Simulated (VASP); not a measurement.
Runs of VASP 6.6.1 on YHf2Ge3. The structure is that of space group P6/mmm (No. 191), or close to it. The cells are those of the table. The cell was generated, and may not be a known phase.

```csv
task,cell,k mesh,cutoff (eV),gap on the mesh (eV),pressure (GPa),relaxed volume (Å³/atom)
relaxation of cell and atoms,"relaxed from a = 6.262, b = 6.262, c = 3.430 Å, angles 90.0, 90.0, 120.0°, 6 atoms",3 × 3 × 6,600,none,0.0,21.21
single point,"a = 5.827, b = 5.827, c = 4.378 Å, angles 90.0, 90.0, 120.0°, 6 atoms",6 × 6 × 10,520,none,-0.2,-
single point,"a = 5.722, b = 5.722, c = 4.494 Å, angles 90.0, 90.0, 120.0°, 6 atoms",3 × 3 × 6,520,none,(a),-
single point,"a = 5.836, b = 5.836, c = 4.359 Å, angles 90.0, 90.0, 120.0°, 6 atoms",6 × 6 × 4,520,none,0.1,-
single point,"a = 6.262, b = 6.262, c = 3.430 Å, angles 90.0, 90.0, 120.0°, 6 atoms",3 × 3 × 6,520,none,(b),-
relaxation of cell and atoms,"relaxed from a = 5.722, b = 5.722, c = 4.494 Å, angles 90.0, 90.0, 120.0°, 6 atoms",6 × 6 × 4,600,none,-0.2,21.48
```

Alike in all rows: level PBE; potentials or basis VASP PAW PBE potentials, release 64 (Y_sv, Hf_pv, Ge_d); no spin polarisation; smearing gaussian 0.1 eV.

Problem. Estimate the missing entries.

Solution. (a) -0.1; (b) 24.5.

Caveats: some runs use coarse meshes; spin-orbit coupling is left out, which moves the levels of the heavy elements; an odd number of electrons without spin polarisation forces a metal; a magnetic or distorted state may lie lower; a cell axis changed by over 15 % at a fixed basis, so the end point is rough (at least some runs).

A k mesh can miss the band edges, and the runs leave out spin-orbit coupling on Ge, Hf, Y.

A gap of «none» marks levels without a gap at the run's occupations.

Wall time of the runs with 6 atoms in the input: PBE single point (4 runs), 2.8 to 10 min each; PBE cell relaxation (2 runs), 20 to 32 min each. They ran on one MPI rank of Intel Xeon 8259CL. Launch command: `mpirun -np 1 vasp_std > vasp.out`. This isn't a like-for-like benchmark. The hosts were shared, so the times are rough.
